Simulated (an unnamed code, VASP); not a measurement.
This is a calculation of Hf2N for VASP 6.6.1.

File INCAR:

```
PREC = Accurate
ENCUT = 600
EDIFF = 1E-6
ISMEAR = -1
SIGMA = 0.05
LREAL = F
LASPH = T
NELM = 80
ALGO = Normal
ISIF = 3
LWAVE = F
LCHARG = F
GGA = PS
IBRION = 2
NSW = 60
EDIFFG = -0.02
```

Contents of KPOINTS:

```
Automatic mesh
0
Gamma
  10 10 5
```

POSCAR

```
Hf2N
1.0
    3.0801700000      0.0000000000      0.0000000000
   -1.5400800000      2.6675000000      0.0000000000
    0.0000000000      0.0000000000      5.8821000000
Hf N
2 1
Direct
    0.0000000000      0.0000000000      0.7474300000
    0.0000000000      0.0000000000      0.2525700000
    0.6666700000      0.3333300000      0.5000000000
```

Potentials or basis: VASP PAW PBE potentials, release 64 (Hf_pv, N).

The run is started by

```console
$ cat potpaw_PBE.64/Hf_pv/POTCAR potpaw_PBE.64/N/POTCAR > POTCAR
$ mpirun -np 1 vasp_std > vasp.out
```

Question: Translate it to the unnamed code. Potentials there: unnamed-code PAW.

Answer: As run (the cutoff follows the program's own potentials):

The input input.yaml:

```yaml
crystal:
  lattice:
    - [3.08017, 0.0, 0.0]
    - [-1.54008, 2.6675, 0.0]
    - [0.0, 0.0, 5.8821]
  atoms:
    - { symbol: Hf, position: [0.0, 0.0, 0.74743] }
    - { symbol: Hf, position: [0.0, 0.0, 0.25257] }
    - { symbol: "N", position: [0.66667, 0.33333, 0.5] }
hamiltonian:
  xc: pbesol
  pseudopotentials: { kind: paw }
kpoints:
  mp_grid: { grid: [10, 10, 5] }
scf:
  occupations: { method: fermi_dirac, width: 0.05 }
output:
  forces: true
  stress: true
  eigenvalues: true
relax:
  f_tol: 0.01
  max_steps: 40
  cell: { stress_tol: 0.05 }
```

Potentials or basis: unnamed-code PAW.

The run is started by

```bash
$ dft run input.yaml --threads 2 --pin off --max-ram 5632MiB --backend cpu --events-out ev --progress --plain --runs-dir out
```

Both were run:

|  | VASP | unnamed code | unnamed code less VASP |
| --- | --- | --- | --- |
| gap on the k mesh at the Fermi level, each at its own relaxed structure (eV) | none | none | - |
| relaxed volume (Å³/atom) | 15.41 | 15.50 | +0.093 |
| relaxed cell length with the largest relative difference (Å) | 5.779 | 5.794 | +0.0154 |

VASP's potentials were made for PBE, not for PBEsol. A gap of «none» marks a metal or a gap that the smearing closes. VASP's potentials hold 25 valence electrons a cell and the unnamed code's 57, so a difference there can come from the potentials and not from the codes.

Neither program's run includes spin-orbit coupling. Noted on the unnamed code's run: the plane-wave basis is chosen anew once the cell has moved, so the energies of steps on either side of that aren't comparable.

How long it took:

|  | VASP | unnamed code |
| --- | --- | --- |
| wall time | not given | 28 s |
| run on | 1 core | 2 threads |
| processor | Intel Xeon Platinum 8488C (Sapphire Rapids) | Arm Neoverse V2 |
| launch command | `mpirun -np 1 vasp_std > vasp.out` | `dft run input.yaml --threads 2 --pin off --max-ram 5632MiB --backend cpu --events-out ev --progress --plain --runs-dir out` |

Each run was timed once on a host shared with other jobs, which can slow it. The unnamed code's time covers its whole relaxation, of 8 steps. The unnamed code was a development build. These times show the scale of the cost.
